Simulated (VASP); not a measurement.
A run of VASP 6.6.1:

Contents of INCAR:

```
PREC = Accurate ; ENCUT = 600
EDIFF = 1E-6 ; ISMEAR = -1
SIGMA = 0.05 ; LREAL = F
LASPH = T ; NELM = 120
ALGO = Normal ; ISIF = 2
LWAVE = F ; LCHARG = F
GGA = PE ; NBANDS = 51
GGA_COMPAT = F
```

Contents of KPOINTS:

```
Automatic mesh
0
Gamma
  3 3 3
```

Contents of POSCAR:

```
Na2InCuBr6
1.0
    0.0000000000      5.3518860000      5.3518860000
    5.3518860000      0.0000000000      5.3518860000
    5.3518860000      5.3518860000      0.0000000000
Na In Cu Br
2 1 1 6
Direct
    0.7500000000      0.7500000000      0.7500000000
    0.2500000000      0.2500000000      0.2500000000
    0.0000000000      0.0000000000      0.0000000000
    0.5000000000      0.5000000000      0.5000000000
    0.7448360000      0.2551640000      0.2551640000
    0.2551640000      0.2551640000      0.7448360000
    0.2551640000      0.7448360000      0.7448360000
    0.2551640000      0.7448360000      0.2551640000
    0.7448360000      0.2551640000      0.7448360000
    0.7448360000      0.7448360000      0.2551640000
```

Potentials or basis: VASP PAW PBE potentials, release 64 (Na_pv, In_d, Cu, Br).

The run is started by

```console
$ cat potpaw_PBE.64/Na_pv/POTCAR potpaw_PBE.64/In_d/POTCAR potpaw_PBE.64/Cu/POTCAR potpaw_PBE.64/Br/POTCAR > POTCAR
$ mpirun -np 1 vasp_std > vasp.out
```

Hardware: 1 thread of Intel Xeon 8481C, on a shared host.

Problem. Estimate the wall time of this run.

Solution. It took 5 min on 1 thread of Intel Xeon 8481C, on a shared host, peak memory 0.55 GiB. Counts: scf iterations 19, k points 4.
